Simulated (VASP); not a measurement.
# MnHg3 (Pm-3m) in VASP: relaxation of cell and atoms with PBE

Aim: the relaxation of cell and atoms of MnHg3 with PBE.

Program: VASP 6.6.1. These are calculated values, not measurements. Logs are shortened: lines on timing, memory, paths and dates and some standing lists are left out, and cuts for length are marked.

### 1 The cell of the first run

Symmetry: Pm-3m, No. 221, cubic system. Conventional cell: a = 4.418 Å, b = 4.418 Å, c = 4.418 Å, α = 90.00°, β = 90.00°, γ = 90.00°. Mn (site symmetry m-3m) has 12 Hg at 3.12 Å within 4.1 Å. Within 4.1 Å of Hg (site symmetry 4/mmm) lie 4 Mn at 3.12 Å and 8 Hg at 3.12 Å.

### 2 Relaxation of cell and atoms, PBE

File INCAR:

```
PREC = Accurate
ENCUT = 600
EDIFF = 1E-7
ISMEAR = 0
SIGMA = 0.1
LREAL = False
LASPH = True
NELM = 80
ALGO = Fast
ISIF = 3
LWAVE = False
LCHARG = False
GGA = PE
IBRION = 2
NSW = 80
EDIFFG = -0.01
```

File KPOINTS:

```
Automatic mesh
0
Gamma
  10 10 10
```

File POSCAR:

```
MnHg3
1.0
    4.4178500000      0.0000000000      0.0000000000
    0.0000000000      4.4178500000      0.0000000000
    0.0000000000      0.0000000000      4.4178500000
Mn Hg
1 3
Direct
    0.0000000000      0.0000000000      0.0000000000
    0.5000000000      0.0000000000      0.5000000000
    0.0000000000      0.5000000000      0.5000000000
    0.5000000000      0.5000000000      0.0000000000
```

Potentials or basis: VASP PAW PBE potentials, release 64 (Mn_pv, Hg).

Command:

```console
> cat potpaw_PBE.64/Mn_pv/POTCAR potpaw_PBE.64/Hg/POTCAR > POTCAR
> mpirun -np 1 vasp_std > vasp.out
```

OUTCAR:

```text
PREC = Accurate
   ENCUT = 600
   EDIFF = 1E-7
   ISMEAR = 0
   LREAL = False
   LASPH = True
   NELM = 80
   ISIF = 3
   GGA = PE
   IBRION = 2
   NSW = 80
   EDIFFG = -0.01

 ion  position               nearest neighbor table
   1  0.000  0.000  0.000-   2 3.12   3 3.12   4 3.12   2 3.12   3 3.12   3 3.12   4 3.12   3 3.12
                             2 3.12   4 3.12   2 3.12   4 3.12
   2  0.500  0.000  0.500-   1 3.12   3 3.12   4 3.12   1 3.12   4 3.12   3 3.12   4 3.12   4 3.12
                             1 3.12   3 3.12   1 3.12   3 3.12
   3  0.000  0.500  0.500-   1 3.12   2 3.12   4 3.12   1 3.12   4 3.12   1 3.12   2 3.12   1 3.12
                             2 3.12   4 3.12   4 3.12   2 3.12
   4  0.500  0.500  0.000-   1 3.12   2 3.12   3 3.12   2 3.12   3 3.12   1 3.12   2 3.12   2 3.12
                             1 3.12   3 3.12   3 3.12   1 3.12

  LATTYP: Found a simple cubic cell.
 ALAT       =     4.4178500000

  Lattice vectors:

 A1 = (   4.4178500000,   0.0000000000,   0.0000000000)
 A2 = (   0.0000000000,   4.4178500000,   0.0000000000)
 A3 = (   0.0000000000,   0.0000000000,   4.4178500000)

Analysis of symmetry for initial positions (statically):
=====================================================================
 Subroutine PRICEL returns:
 Original cell was already a primitive cell.

 Routine SETGRP: Setting up the symmetry group for a
 simple cubic supercell.

 Subroutine GETGRP returns: Found 48 space group operations
 (whereof 48 operations were pure point group operations)
 out of a pool of 48 trial point group operations.

The static configuration has the point symmetry O_h .

Analysis of symmetry for dynamics (positions and initial velocities):
=====================================================================
 Subroutine PRICEL returns:
 Original cell was already a primitive cell.

 Routine SETGRP: Setting up the symmetry group for a
 simple cubic supercell.

 Subroutine GETGRP returns: Found 48 space group operations
 (whereof 48 operations were pure point group operations)
 out of a pool of 48 trial point group operations.

The dynamic configuration has the point symmetry O_h .

 Subroutine INISYM returns: Found 48 space group operations
 (whereof 48 operations are pure point group operations),
 and found     1 'primitive' translations

----------------------------------------------------------------------------------------

                                     Primitive cell

  volume of cell :      86.2249

  direct lattice vectors                    reciprocal lattice vectors
     4.417850000  0.000000000  0.000000000     0.226354448  0.000000000  0.000000000
     0.000000000  4.417850000  0.000000000     0.000000000  0.226354448  0.000000000
     0.000000000  0.000000000  4.417850000     0.000000000  0.000000000  0.226354448

  length of vectors
     4.417850000  4.417850000  4.417850000     0.226354448  0.226354448  0.226354448

  position of ions in fractional coordinates (direct lattice)
     0.000000000  0.000000000  0.000000000
     0.500000000  0.000000000  0.500000000
     0.000000000  0.500000000  0.500000000
     0.500000000  0.500000000  0.000000000

  ion indices of the primitive-cell ions
   primitive index   ion index
                 1           1
                 2           2
                 3           3
                 4           4

----------------------------------------------------------------------------------------

 KPOINTS: Automatic mesh

Automatic generation of k-mesh.
 Grid dimensions read from file:
 generate k-points for:   10   10   10

 Generating k-lattice:

  Cartesian coordinates                     Fractional coordinates (reciprocal lattice)
     0.022635445  0.000000000  0.000000000     0.100000000  0.000000000  0.000000000
     0.000000000  0.022635445  0.000000000     0.000000000  0.100000000  0.000000000
     0.000000000  0.000000000  0.022635445     0.000000000  0.000000000  0.100000000

  Length of vectors
     0.022635445  0.022635445  0.022635445

  Shift w.r.t. Gamma in fractional coordinates (k-lattice)
     0.000000000  0.000000000  0.000000000

 Subroutine IBZKPT returns following result:
 ===========================================

 Found     56 irreducible k-points:

 Following reciprocal coordinates:
            Coordinates               Weight
  0.000000  0.000000  0.000000      1.000000
  0.100000  0.000000  0.000000      6.000000
  0.200000  0.000000  0.000000      6.000000
  0.300000  0.000000  0.000000      6.000000
  0.400000  0.000000  0.000000      6.000000
  0.500000  0.000000  0.000000      3.000000
[... 16 lines left out ...]
  0.200000  0.100000  0.100000     24.000000
  0.300000  0.100000  0.100000     24.000000
 [... further k-points ...]
   k-points           NKPTS =     56   k-points in BZ     NKDIM =     56   number of bands    NBANDS=     29
   number of dos      NEDOS =    301   number of ions     NIONS =      4
   total plane-waves  NPLWV =  46656
   dimension x,y,z NGX =    36 NGY =   36 NGZ =   36
   dimension x,y,z NGXF=    72 NGYF=   72 NGZF=   72
   ions per type =               1   3
   NGX,Y,Z   is equivalent  to a cutoff of  13.55, 13.55, 13.55 a.u.
   NGXF,Y,Z  is equivalent  to a cutoff of  27.09, 27.09, 27.09 a.u.
 SYSTEM =  unknown system
   PREC   = accura    normal or accurate (medium, high low for compatibility)
   ISTART =      0    job   : 0-new  1-cont  2-samecut
   ICHARG =      2    charge: 1-file 2-atom 10-const
   ISPIN  =      1    spin polarized calculation?
   LNONCOLLINEAR =      F non collinear calculations
   LSORBIT =      F    spin-orbit coupling
   LASPH  =      T    aspherical Exc in radial PAW
   ENCUT  =  600.0 eV  44.10 Ry    6.64 a.u.   8.82  8.82  8.82*2*pi/ulx,y,z
   NELM   =     80;   NELMIN=  2; NELMDL= -5     # of ELM steps
   EDIFF  = 0.1E-06   stopping-criterion for ELM
   LREAL  =      F    real-space projection
   EDIFFG = -.1E-01   stopping-criterion for IOM
   NSW    =     80    number of steps for IOM
   IBRION =      2    ionic relax: 0-MD 1-quasi-New 2-CG
   NFREE  =      1    steps in history (QN), initial steepest desc. (CG)
   ISIF   =      3    stress and relaxation
   ISYM   =      2    0-nonsym 1-usesym 2-fastsym
   POTIM  = 0.5000    time-step for ionic-motion
   TEBEG  =    0.0;   TEEND  =   0.0 temperature during run
   PSTRESS=    0.0 pullay stress
   NELECT =      49.0000    total number of electrons
   NUPDOWN=      -1.0000    fix difference up-down
   EMIN   =  10.00;   EMAX   =-10.00  energy-range for DOS
   EFERMI =   0.00;   METHOD = LEGACY
   ISMEAR =     0;   SIGMA  =   0.10  broadening in eV -4-tet -1-fermi 0-gaus
   EFERMI_NEDOS =   21; number of points for ismear=-14 and -15
   IALGO  =     68    algorithm
   IMIX   =      4    mixing-type and parameters
     AMIX     =   0.40;   BMIX     =  1.00
     AMIX_MAG =   1.60;   BMIX_MAG =  1.00
  volume/ion in A,a.u.               =      21.56       145.47
  Fermi-wavevector in a.u.,A,eV,Ry     =   1.356009  2.562485 25.017853  1.838760
  Thomas-Fermi vector in A             =   2.483048
   LORBIT       =      0    0 simple, 1 ext, 2 COOP (PROOUT), +10 PAW based schemes
   GGA     = PE    functional components
   LHFCALC =     F    Hartree Fock is set to
   AEXX    =    0.0000 exact exchange contribution
   IVDW    =     0    specifies the selected vdW correction
   LEPSILON=     F    determine dielectric tensor
   LRPA    =     F    only Hartree local field effects (RPA)
 conjugate gradient relaxation of ions
 non-spin polarized calculation
 RMM-DIIS sequential band-by-band and
 Gauss-broadening in eV      SIGMA  =   0.10
  energy-cutoff  :      600.00
  volume of cell :       86.22
 maximum number of plane-waves:      2912
 NGX is ok and might be reduce to    36
   NGX = 17   NGY = 17   NGZ = 17

--------------------------------------- Ionic step        1  -------------------------------------------

 number of electron      48.9999986 magnetization

 Free energy of the ion-electron system (eV)
  ---------------------------------------------------
  ext. energy  EPLUGINS =         0.00000000
  ---------------------------------------------------
  free energy    TOTEN  =        -6.53459454 eV

  energy without entropy =       -6.48607950  energy(sigma->0) =       -6.51033702

------------------------ aborting loop because EDIFF is reached ----------------------------------------

  FORCE on cell =-STRESS in cart. coord.  units (eV):
  Direction    XX          YY          ZZ          XY          YZ          ZX
  --------------------------------------------------------------------------------------
  -------------------------------------------------------------------------------------
  Total       -4.0232190     -4.0232190     -4.0232190     -0.0000000     -0.0000000      0.0000000
  in kB      -74.7569133    -74.7569133    -74.7569133     -0.0000000     -0.0000000      0.0000000
  external PRESSURE =     -74.7569133 kB  Pullay stress =       0.0000000 kB
[... 99 lines left out ...]
  energy  without entropy=       -6.7529759013  energy(sigma->0) =       -6.77415209

--------------------------------------- Ionic step        4  -------------------------------------------

 number of electron      49.0000013 magnetization

 Free energy of the ion-electron system (eV)
  ---------------------------------------------------
  ext. energy  EPLUGINS =         0.00000000
  ---------------------------------------------------
  free energy    TOTEN  =        -6.79536980 eV

  energy without entropy =       -6.75316292  energy(sigma->0) =       -6.77426636

 E-fermi :   4.6196     XC(G=0): -11.7670

 val. band max:        4.6174478842   @ k =   0.4000   0.1000   0.0000
 cond. band min:       4.6214086530   @ k =   0.3000   0.1000   0.1000
 fundamental gap:      0.0039607688
 Fermi energy:         4.6195516505

 k-point     1 :       0.0000    0.0000    0.0000
  band No.  band energies     occupation
      1     -42.8862      2.00000
      2     -42.8862      2.00000
      3     -42.8862      2.00000
      4      -5.5303      2.00000
      5      -4.2697      2.00000
      6      -4.0449      2.00000
[... 757 lines left out ...]
     28       7.6715      0.00000
     29       8.7985      0.00000

 [... further k-points ...]
[... 5 lines left out ...]
  --------------------------------------------------------------------------------------
  -------------------------------------------------------------------------------------
  Total        0.0374049      0.0374049      0.0374049     -0.0000000     -0.0000000      0.0000000
  in kB        0.7835858      0.7835858      0.7835858     -0.0000000     -0.0000000      0.0000000
  external PRESSURE =       0.7835858 kB  Pullay stress =       0.0000000 kB
[... 19 lines left out ...]
  FREE ENERGIE OF THE ION-ELECTRON SYSTEM (eV)
  ---------------------------------------------------
  free  energy   TOTEN  =        -6.7953698022 eV

  energy  without entropy=       -6.7531629197  energy(sigma->0) =       -6.77426636

 reached required accuracy - stopping structural energy minimisation
```

Wall time 4.9 min (1 thread of Intel Xeon Platinum 8488C (Sapphire Rapids), shared host); peak memory 0.32 GiB.

What came out:

```yaml
Free_energy: -6.7954 eV
Relaxed_volume: 19.12 Å³/atom
Relaxed_cell: a = 4.245 Å, b = 4.245 Å, c = 4.245 Å, α = 90.00°, β = 90.00°, γ = 90.00°
Space_group_after_relaxing_to_0.1_Å: Pm-3m (No. 221)
Energy_gained_by_relaxing: 65.2 meV/atom
Ionic_steps: 4
Pressure_after_relaxing: 0.1 GPa
Band_gap_on_the_k_mesh: zero (an odd number of electrons rules out a gap without spin polarisation)
```

Step by step:
| step | energy change (eV) | largest force (eV/Å) | pressure (GPa) | volume (Å³) |
| --- | --- | --- | --- | --- |
| 1 | 0.0000 | 0.0000 | -7.48 | 86.22 |
| 2 | -0.2302 | 0.0000 | 3.00 | 74.27 |
| 3 | -0.2607 | 0.0000 | -0.14 | 76.66 |
| 4 | -0.2608 | 0.0000 | 0.08 | 76.48 |

Final structure:
```
Mn Hg
1.0
     4.24474    0.00000    0.00000
     0.00000    4.24474    0.00000
     0.00000    0.00000    4.24474
Mn Hg
1 3
Direct
  0.00000 0.00000 0.00000
  0.50000 0.00000 0.50000
  0.00000 0.50000 0.50000
  0.50000 0.50000 0.00000
```

Levels at points of the mesh, in eV from the Fermi level:
| k point | band 21 | band 22 | band 23 | band 24 | band 25 | band 26 | band 27 | band 28 | band 29 |
| --- | --- | --- | --- | --- | --- | --- | --- | --- | --- |
| (0.00, 0.00, 0.00) | -0.82 | -0.23 | -0.23 | -0.23 | 0.10 | 0.10 | 0.10 | 2.36 | 2.36 |
| (0.50, 0.00, 0.00) | -0.81 | -0.81 | -0.61 | -0.16 | 0.07 | 1.40 | 3.77 | 3.77 | 4.02 |
| (0.50, 0.50, 0.00) | -3.63 | -2.95 | -0.55 | -0.55 | -0.12 | 0.37 | 0.53 | 5.34 | 5.94 |
| (0.50, 0.50, 0.50) | -2.23 | -2.23 | -1.76 | -1.76 | -1.76 | 0.07 | 0.07 | 1.14 | 1.14 |

Caveat: spin-orbit coupling is left out, which moves the levels of the heavy elements; the run has no spin polarisation.
